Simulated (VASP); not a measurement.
# Ir4Pt3 (P-3m1) in VASP: single point with PBE

Aim: the single point of Ir4Pt3 with PBE.

Everything below comes from runs of VASP 6.6.1. Logs are shortened: lines on timing, memory, paths and dates and some standing lists are left out, and cuts for length are marked.

**1. The cell of the first run**

Symmetry: P-3m1, No. 164, trigonal system. Conventional cell: a = 2.764 Å, b = 2.764 Å, c = 15.871 Å, α = 90.00°, β = 90.00°, γ = 120.00°. Ir (site symmetry 3m) has 6 Pt at 2.75 to 2.82 Å and 6 Ir at 2.76 Å within 3.6 Å. Within 3.5 Å of Ir (site symmetry 3m) lie 9 Ir at 2.66 to 2.76 Å and 3 Pt at 2.81 Å. Pt (site symmetry 3m) has 6 Pt at 2.76 Å and 6 Ir at 2.81 to 2.82 Å within 3.6 Å. Pt (site symmetry -3m) has 6 Ir at 2.75 Å and 6 Pt at 2.76 Å within 3.6 Å.

**2. Single point, PBE**

INCAR reads:

```
SYSTEM = Ir4Pt3
PREC = Accurate
ENCUT = 500
EDIFF = 1E-6
ISMEAR = 0
SIGMA = 0.1
LREAL = .False.
LASPH = .True.
NELM = 120
ALGO = Normal
ISIF = 2
LWAVE = .False.
LCHARG = .False.
GGA = PE
NBANDS = 42
GGA_COMPAT = .False.
```

KPOINTS reads:

```
regular mesh
0
Gamma
  6 6 1
  0 0 0
```

POSCAR reads:

```
Ir4Pt3
1.0
    2.7640276423      0.0000000000      0.0000000000
   -1.3820138211      2.3937181550      0.0000000000
    0.0000000000      0.0000000000     15.8708393500
Ir Pt
4 3
Direct
    0.3333333333      0.6666666667      0.3587534856
    0.6666666667      0.3333333333      0.6412465144
    0.6666666667      0.3333333333      0.9328850620
    0.3333333333      0.6666666667      0.0671149380
    0.0000000000      0.0000000000      0.2125298228
    0.0000000000      0.0000000000      0.7874701772
    0.0000000000      0.0000000000      0.5000000000
```

Potentials or basis: VASP PAW PBE potentials, release 64 (Ir, Pt).

Started as:

```sh
$ cat potpaw_PBE.64/Ir/POTCAR potpaw_PBE.64/Pt/POTCAR > POTCAR
$ mpirun -np 1 vasp_std > vasp.out
```

OUTCAR:

```text
SYSTEM = Ir4Pt3
   PREC = Accurate
   ENCUT = 500
   EDIFF = 1E-6
   ISMEAR = 0
   LREAL = .False.
   LASPH = .True.
   NELM = 120
   ISIF = 2
   GGA = PE

 ion  position               nearest neighbor table
   1  0.333  0.667  0.359-   7 2.75   7 2.75   7 2.75   5 2.82   5 2.82   5 2.82
   2  0.667  0.333  0.641-   7 2.75   7 2.75   7 2.75   6 2.82   6 2.82   6 2.82
   3  0.667  0.333  0.933-   4 2.66   4 2.66   4 2.66   6 2.81   6 2.81   6 2.81
   4  0.333  0.667  0.067-   3 2.66   3 2.66   3 2.66   5 2.81   5 2.81   5 2.81
   5  0.000  0.000  0.213-   4 2.81   4 2.81   4 2.81   1 2.82   1 2.82   1 2.82
   6  0.000  0.000  0.787-   3 2.81   3 2.81   3 2.81   2 2.82   2 2.82   2 2.82
   7  0.000  0.000  0.500-   1 2.75   2 2.75   1 2.75   2 2.75   2 2.75   1 2.75

  LATTYP: Found a hexagonal cell.
 ALAT       =     2.7640276423
 C/A-ratio  =     5.7419249747

  Lattice vectors:

 A1 = (   2.7640276423,   0.0000000000,   0.0000000000)
 A2 = (  -1.3820138211,   2.3937181550,   0.0000000000)
 A3 = (   0.0000000000,   0.0000000000,  15.8708393500)

Analysis of symmetry for initial positions (statically):
=====================================================================
 Subroutine PRICEL returns:
 Original cell was already a primitive cell.

 Routine SETGRP: Setting up the symmetry group for a
 hexagonal supercell.

 Subroutine GETGRP returns: Found 12 space group operations
 (whereof 12 operations were pure point group operations)
 out of a pool of 24 trial point group operations.

The static configuration has the point symmetry D_3d.

Analysis of symmetry for dynamics (positions and initial velocities):
=====================================================================
 Subroutine PRICEL returns:
 Original cell was already a primitive cell.

 Routine SETGRP: Setting up the symmetry group for a
 hexagonal supercell.

 Subroutine GETGRP returns: Found 12 space group operations
 (whereof 12 operations were pure point group operations)
 out of a pool of 24 trial point group operations.

The dynamic configuration has the point symmetry D_3d.

 Subroutine INISYM returns: Found 12 space group operations
 (whereof 12 operations are pure point group operations),
 and found     1 'primitive' translations

----------------------------------------------------------------------------------------

                                     Primitive cell

  volume of cell :     105.0063

  direct lattice vectors                    reciprocal lattice vectors
     2.764027642  0.000000000  0.000000000     0.361790883  0.208880063  0.000000000
    -1.382013821  2.393718155  0.000000000     0.000000000  0.417760127  0.000000000
     0.000000000  0.000000000 15.870839350     0.000000000  0.000000000  0.063008640

  length of vectors
     2.764027642  2.764027642 15.870839350     0.417760127  0.417760127  0.063008640

  position of ions in fractional coordinates (direct lattice)
     0.333333333  0.666666667  0.358753486
     0.666666667  0.333333333  0.641246514
     0.666666667  0.333333333  0.932885062
     0.333333333  0.666666667  0.067114938
     0.000000000  0.000000000  0.212529823
     0.000000000  0.000000000  0.787470177
     0.000000000  0.000000000  0.500000000

  ion indices of the primitive-cell ions
   primitive index   ion index
                 1           1
                 2           2
                 3           3
                 4           4
                 5           5
                 6           6
                 7           7

----------------------------------------------------------------------------------------

 KPOINTS: regular mesh

Automatic generation of k-mesh.
 Grid dimensions read from file:
 generate k-points for:    6    6    1

 Generating k-lattice:

  Cartesian coordinates                     Fractional coordinates (reciprocal lattice)
     0.060298480  0.034813344  0.000000000     0.166666667  0.000000000  0.000000000
     0.000000000  0.069626688  0.000000000     0.000000000  0.166666667  0.000000000
     0.000000000  0.000000000  0.063008640     0.000000000  0.000000000  1.000000000

  Length of vectors
     0.069626688  0.069626688  0.063008640

  Shift w.r.t. Gamma in fractional coordinates (k-lattice)
     0.000000000  0.000000000  0.000000000

 Subroutine IBZKPT returns following result:
 ===========================================

 Found      7 irreducible k-points:

 Following reciprocal coordinates:
            Coordinates               Weight
  0.000000  0.000000  0.000000      1.000000
  0.166667 -0.000000  0.000000      6.000000
  0.333333  0.000000  0.000000      6.000000
  0.500000 -0.000000  0.000000      3.000000
  0.166667  0.166667  0.000000      6.000000
  0.333333  0.166667  0.000000     12.000000
  0.333333  0.333333  0.000000      2.000000
   k-points           NKPTS =      7   k-points in BZ     NKDIM =      7   number of bands    NBANDS=     42
   number of dos      NEDOS =    301   number of ions     NIONS =      7
   total plane-waves  NPLWV =  48000
   dimension x,y,z NGX =    20 NGY =   20 NGZ =  120
   dimension x,y,z NGXF=    40 NGYF=   40 NGZF=  240
   ions per type =               4   3
   NGX,Y,Z   is equivalent  to a cutoff of  12.03, 12.03, 12.57 a.u.
   NGXF,Y,Z  is equivalent  to a cutoff of  24.06, 24.06, 25.14 a.u.
 SYSTEM =  Ir4Pt3
   PREC   = accura    normal or accurate (medium, high low for compatibility)
   ISTART =      0    job   : 0-new  1-cont  2-samecut
   ICHARG =      2    charge: 1-file 2-atom 10-const
   ISPIN  =      1    spin polarized calculation?
   LNONCOLLINEAR =      F non collinear calculations
   LSORBIT =      F    spin-orbit coupling
   LASPH  =      T    aspherical Exc in radial PAW
   ENCUT  =  500.0 eV  36.75 Ry    6.06 a.u.   5.04  5.04 28.94*2*pi/ulx,y,z
   NELM   =    120;   NELMIN=  2; NELMDL= -5     # of ELM steps
   EDIFF  = 0.1E-05   stopping-criterion for ELM
   LREAL  =      F    real-space projection
   EDIFFG = 0.1E-04   stopping-criterion for IOM
   NSW    =      0    number of steps for IOM
   IBRION =     -1    ionic relax: 0-MD 1-quasi-New 2-CG
   NFREE  =      0    steps in history (QN), initial steepest desc. (CG)
   ISIF   =      2    stress and relaxation
   ISYM   =      2    0-nonsym 1-usesym 2-fastsym
   POTIM  = 0.5000    time-step for ionic-motion
   TEBEG  =    0.0;   TEEND  =   0.0 temperature during run
   PSTRESS=    0.0 pullay stress
   NELECT =      66.0000    total number of electrons
   NUPDOWN=      -1.0000    fix difference up-down
   EMIN   =  10.00;   EMAX   =-10.00  energy-range for DOS
   EFERMI =   0.00;   METHOD = LEGACY
   ISMEAR =     0;   SIGMA  =   0.10  broadening in eV -4-tet -1-fermi 0-gaus
   EFERMI_NEDOS =   21; number of points for ismear=-14 and -15
   IALGO  =     38    algorithm
   IMIX   =      4    mixing-type and parameters
     AMIX     =   0.40;   BMIX     =  1.00
     AMIX_MAG =   1.60;   BMIX_MAG =  1.00
  volume/ion in A,a.u.               =      15.00       101.23
  Fermi-wavevector in a.u.,A,eV,Ry     =   1.402333  2.650024 26.756358  1.966537
  Thomas-Fermi vector in A             =   2.525105
   LORBIT       =      0    0 simple, 1 ext, 2 COOP (PROOUT), +10 PAW based schemes
   GGA     = PE    functional components
   LHFCALC =     F    Hartree Fock is set to
   AEXX    =    0.0000 exact exchange contribution
   IVDW    =     0    specifies the selected vdW correction
   LEPSILON=     F    determine dielectric tensor
   LRPA    =     F    only Hartree local field effects (RPA)
 non-spin polarized calculation
 Gauss-broadening in eV      SIGMA  =   0.10
  energy-cutoff  :      500.00
  volume of cell :      105.01
 maximum number of plane-waves:      2690
   NGX = 11   NGY = 11   NGZ = 57

 number of electron      66.0000014 magnetization

 Free energy of the ion-electron system (eV)
  ---------------------------------------------------
  ext. energy  EPLUGINS =         0.00000000
  ---------------------------------------------------
  free energy    TOTEN  =       -53.07994160 eV

  energy without entropy =      -53.03215222  energy(sigma->0) =      -53.05604691

 E-fermi :  10.2662     XC(G=0): -13.5882

 val. band max:       10.2537994161   @ k =   0.5000  -0.0000   0.0000
 cond. band min:      10.2894905780   @ k =   0.1667   0.1667   0.0000
 fundamental gap:      0.0356911619
 Fermi energy:        10.2662117794

 k-point     1 :       0.0000    0.0000    0.0000
  band No.  band energies     occupation
      1      -0.1676      2.00000
      2       0.5305      2.00000
      3       0.7677      2.00000
      4       2.2087      2.00000
      5       2.3654      2.00000
      6       2.7451      2.00000
[... 34 lines left out ...]
     41      10.6807      0.00000
     42      10.6807      0.00000

 k-point     2 :       0.1667   -0.0000    0.0000
  band No.  band energies     occupation
      1       0.8047      2.00000
      2       1.4389      2.00000
      3       1.6592      2.00000
      4       3.0711      2.00000
      5       3.2413      2.00000
      6       3.5655      2.00000
[... 34 lines left out ...]
     41      12.7239      0.00000
     42      12.9356      0.00000

 k-point     3 :       0.3333    0.0000    0.0000
  band No.  band energies     occupation
      1       2.6897      2.00000
      2       2.8361      2.00000
      3       3.0959      2.00000
      4       3.4254      2.00000
      5       3.6985      2.00000
      6       3.8231      2.00000
[... 34 lines left out ...]
     41      14.8569      0.00000
     42      14.9557      0.00000

 k-point     4 :       0.5000   -0.0000    0.0000
  band No.  band energies     occupation
      1       2.9132      2.00000
      2       2.9193      2.00000
      3       3.1238      2.00000
      4       3.3039      2.00000
      5       3.4583      2.00000
      6       3.5562      2.00000
[... 34 lines left out ...]
     41      13.8921      0.00000
     42      14.1046      0.00000

 k-point     5 :       0.1667    0.1667    0.0000
  band No.  band energies     occupation
      1       2.4396      2.00000
      2       2.8160      2.00000
      3       2.9754      2.00000
      4       4.0223      2.00000
      5       4.0288      2.00000
      6       4.6602      2.00000
[... 34 lines left out ...]
     41      14.6181      0.00000
     42      14.6472      0.00000

 k-point     6 :       0.3333    0.1667    0.0000
  band No.  band energies     occupation
      1       3.5102      2.00000
      2       3.5581      2.00000
      3       3.7395      2.00000
      4       3.8988      2.00000
      5       4.1167      2.00000
      6       4.1642      2.00000
[... 34 lines left out ...]
     41      16.2558      0.00000
     42      16.3634      0.00000

 k-point     7 :       0.3333    0.3333    0.0000
  band No.  band energies     occupation
      1       4.3431      2.00000
      2       4.3481      2.00000
      3       4.3481      2.00000
      4       4.4538      2.00000
      5       4.4538      2.00000
      6       4.6968      2.00000
[... 34 lines left out ...]
     41      16.1533      0.00000
     42      16.1533      0.00000

------------------------ aborting loop because EDIFF is reached ----------------------------------------

  FORCE on cell =-STRESS in cart. coord.  units (eV):
  Direction    XX          YY          ZZ          XY          YZ          ZX
  --------------------------------------------------------------------------------------
  -------------------------------------------------------------------------------------
  Total        0.0252876      0.0252876      0.4252987      0.0000000     -0.0000000      0.0000000
  in kB        0.3858362      0.3858362      6.4891729      0.0000000     -0.0000000      0.0000000
  external PRESSURE =       2.4202818 kB  Pullay stress =       0.0000000 kB

 VOLUME and BASIS-vectors are now :
 -----------------------------------------------------------------------------
  energy-cutoff  :      500.00
  volume of cell :      105.01
      direct lattice vectors                 reciprocal lattice vectors
     2.764027642  0.000000000  0.000000000     0.361790883  0.208880063  0.000000000
    -1.382013821  2.393718155  0.000000000     0.000000000  0.417760127  0.000000000
     0.000000000  0.000000000 15.870839350     0.000000000  0.000000000  0.063008640

 POSITION                                       TOTAL-FORCE (eV/Angst)
 -----------------------------------------------------------------------------------
     -0.00000      1.59581      5.69372         0.000000      0.000000     -0.122121
      1.38201      0.79791     10.17712        -0.000000     -0.000000      0.122121
      1.38201      0.79791     14.80567        -0.000000      0.000000     -0.171208
     -0.00000      1.59581      1.06517         0.000000     -0.000000      0.171208
      0.00000      0.00000      3.37303        -0.000000      0.000000      0.127382
      0.00000      0.00000     12.49781        -0.000000      0.000000     -0.127382
      0.00000      0.00000      7.93542        -0.000000      0.000000      0.000000
 -----------------------------------------------------------------------------------
    total drift:                               -0.000000      0.000000      0.000000

  FREE ENERGIE OF THE ION-ELECTRON SYSTEM (eV)
  ---------------------------------------------------
  free  energy   TOTEN  =       -53.0799416026 eV

  energy  without entropy=      -53.0321522226  energy(sigma->0) =      -53.05604691
```

Wall time 40 s (1 thread of Intel Xeon 6975P-C (Granite Rapids), shared host); peak memory 0.22 GiB.

Results:

| Property | Result |
| --- | --- |
| Free energy | -53.0799 eV |
| Pressure | 0.2 GPa |
| Largest force | 0.171 eV/Å |
| Band gap on the k mesh | zero (band 33 reaches 11.16 eV, above the bottom of band 34 at 9.02 eV) |

Forces on the atoms (eV/Å):
```
Ir   0.000  0.000 -0.122
Ir   0.000  0.000  0.122
Ir   0.000  0.000 -0.171
Ir   0.000  0.000  0.171
Pt   0.000  0.000  0.127
Pt   0.000  0.000 -0.127
Pt   0.000  0.000  0.000
```

Levels at points of the mesh, in eV from the Fermi level:
| k point | band 32 | band 33 | band 34 | band 35 | band 36 | band 37 |
| --- | --- | --- | --- | --- | --- | --- |
| (0.00, 0.00, 0.00) | -1.38 | -1.24 | -1.24 | -0.93 | -0.93 | -0.34 |
| (0.50, 0.00, 0.00) | 0.69 | 0.89 | 1.21 | 1.26 | 1.29 | 1.62 |

Caveat: the k points lie up to 0.44 Å⁻¹ apart; spin-orbit coupling is left out, which moves the levels of the heavy elements.
